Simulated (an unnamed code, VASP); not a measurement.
# InOs in VASP and in the unnamed code

INCAR

```
ALGO = Normal
EDIFF = 1E-7
ENCUT = 520
GGA = PE
ISIF = 2
ISMEAR = 0
LASPH = True
LCHARG = False
LREAL = False
LWAVE = False
NBANDS = 18
NELM = 80
PREC = Accurate
SIGMA = 0.1
```

Contents of KPOINTS:

```
k-points
0
Gamma
  6 6 6
```

File POSCAR:

```
InOs
1.0
    1.8457124200      1.0656225600      3.3746821700
   -1.8457124200      1.0656225600      3.3746821700
    0.0000000000     -2.1312451200      3.3746821700
In Os
1 1
Direct
    0.7709015900      0.7709015900      0.7709015900
    0.2291004100      0.2291004100      0.2291004100
```

Input for the unnamed code:

```yaml
crystal:
  lattice:
    - [1.84571242, 1.06562256, 3.37468217]
    - [-1.84571242, 1.06562256, 3.37468217]
    - [0.0, -2.13124512, 3.37468217]
  atoms:
    - { symbol: In, position: [0.77090159, 0.77090159, 0.77090159] }
    - { symbol: Os, position: [0.22910041, 0.22910041, 0.22910041] }
basis:
  ecutwfc: 420
kpoints:
  mp_grid: { grid: [6, 6, 6] }
hamiltonian:
  xc: pbe
scf:
  occupations: { method: gaussian, width: 0.1 }
  lower_state_search: "off"
output:
  forces: true
  stress: true
  eigenvalues: true
```

Change from the starting cell: species swapped into the SbAs type (R3m, No. 160).

Alike in both runs: task single point; functional PBE; k mesh 6 × 6 × 6; occupations gaussian, width 0.1 eV; no spin polarisation.

```csv
,VASP,unnamed code
version,VASP 6.6.1,unnamed code
potentials or method,"VASP PAW PBE potentials, release 64 (In_d, Os), cutoff 520 eV","scalar-relativistic, plane waves, PAW"
valence electrons in the cell,21,29
```

|  | VASP | unnamed code | unnamed code less VASP |
| --- | --- | --- | --- |
| gap on the k mesh at the Fermi level (eV) | none | none | - |
| pressure (GPa) | 12.7 | 12.5 | -0.17 |
| traceless stress, the component that is largest in VASP (GPa) | 0.47 | 0.53 | +0.066 |
| rms of the force components (eV/Å) | 2.562 | 2.552 | -0.0099 |

Atom by atom the forces differ by 0.010 eV/Å (rms over components). A gap of «none» marks a metal or a gap that the smearing closes. The functional is the same, so the differences come from potentials, cutoffs and numerics. VASP's potentials hold 21 valence electrons a cell and the unnamed code's 29, so a difference there can come from the potentials and not from the codes.

Spin-orbit coupling is off throughout.

Run times:

|  | VASP | unnamed code |
| --- | --- | --- |
| wall time | not given | 1.2 s |
| run on | 1 core | 1 thread |
| processor | Intel Xeon 6975P-C (Granite Rapids) | Intel Xeon Platinum 8488C (Sapphire Rapids) |
| launch command | `mpirun -np 1 vasp_std > vasp.out` | `dft run input.yaml --threads 1 --pin off --max-ram 2560MiB --backend cpu --events-out ev --progress --plain --runs-dir out` |

Each run was timed once on a host shared with other jobs, which can slow it. A time includes anything else that the run computed. The unnamed code was a development build.
